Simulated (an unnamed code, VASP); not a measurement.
# One calculation of BaTiO3, two programs

```
Ba Ti O
1.0
     3.03485    1.65299    2.35630
    -3.03485    1.65299    2.35630
     0.00000   -3.30599    2.35630
Ba Ti O
1 1 3
Direct
  0.00495 0.00495 0.00495
  0.51919 0.51919 0.51919
  0.48839 0.48839 0.97777
  0.48839 0.97777 0.48839
  0.97777 0.48839 0.48839
```

Change from the starting cell: strain +0.0600 x Voigt [1, 0, 0, 0, 0, 0], atoms carried along.

Alike in both runs: task single point; functional PBE; k mesh 6 × 6 × 6; occupations gaussian, width 0.05 eV; no spin polarisation.

```csv
,VASP,unnamed code
version,VASP 6.6.1,unnamed code
potentials or method,"VASP PAW PBE potentials, release 64 (Ba_sv, Ti_sv, O_h)","scalar-relativistic, plane waves, PAW"
plane-wave cutoff (eV),1340,420
valence electrons in the cell,40,40
```

```tsv
	VASP	unnamed code	unnamed code less VASP
gap on the k mesh at the Fermi level (eV)	2.27	2.30	+0.028
least direct gap on the mesh (eV)	2.80	2.80	+0.006
pressure (GPa)	-6.7	-7.8	-1.11
traceless stress, the component that is largest in VASP (GPa)	-7.36	-7.22	+0.140
rms of the force components (eV/Å)	0.275	0.290	+0.0152
```

Atom by atom the forces differ by 0.024 eV/Å (rms over components). With one functional, cell and mesh, what is left measures potentials, basis and numerics.

Spin-orbit coupling is off throughout.

Run times:

|  | VASP | unnamed code |
| --- | --- | --- |
| wall time | not given | 10 s |
| run on | 1 core | 1 thread |
| processor | Intel Xeon Platinum 8259CL (Skylake/Cascade Lake) | Arm Neoverse V2 |
| launch command | `mpirun -np 1 vasp_std > vasp.out` | `dft run input.yaml --threads 1 --pin off --max-ram 2560MiB --backend cpu --events-out ev --progress --plain --runs-dir out` |

Each run was timed once on a host shared with other jobs, which can slow it. A run may also have computed things that aren't shown. The unnamed code was a development build.
